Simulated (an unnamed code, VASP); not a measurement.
## Be: VASP beside the unnamed code

```xyz
4
Lattice="2.2472 0.0000 0.0000 -1.1236 1.9461 0.0000 0.0000 0.0000 7.1599" Properties=species:S:1:pos:R:3 pbc="T T T"
Be    0.0000    0.0000    7.1599
Be    0.0000    0.0000    3.5800
Be    0.0000    1.2974    1.7900
Be    1.1236    0.6487    5.3699
```

Alike in both runs: task single point; functional PBEsol; k mesh 18 × 18 × 5; occupations fermi-dirac, width 0.1 eV; no spin polarisation.

|  | VASP | unnamed code |
| --- | --- | --- |
| version | VASP 6.6.1 | unnamed code |
| potentials or method | VASP PAW PBE potentials, release 64 (Be) | plane waves (420 eV) with PAW, scalar-relativistic |
| plane-wave cutoff (eV) | 520 | 420 |
| valence electrons in the cell | 8 | 8 |

|  | VASP | unnamed code | unnamed code less VASP |
| --- | --- | --- | --- |
| pressure (GPa) | 0.4 | 0.0 | -0.37 |
| traceless stress, the component that is largest in VASP (GPa) | 0.70 | 0.66 | -0.042 |

VASP's potentials were made for PBE, not for PBEsol, and the unnamed code warns of the same on its side.

Cost of the runs:

|  | VASP | unnamed code |
| --- | --- | --- |
| wall time | not given | 1 s |
| run on | 1 core | 2 threads |
| processor | Intel Xeon Platinum 8488C (Sapphire Rapids) | Intel Xeon Platinum 8259CL (Skylake/Cascade Lake) |
| launch command | `mpirun -np 1 vasp_std > vasp.out` | not recorded |

Each run was timed once on a shared host, so it is rough. A run may also have computed things that aren't shown. The unnamed code was a development build. These times show the scale of the cost.
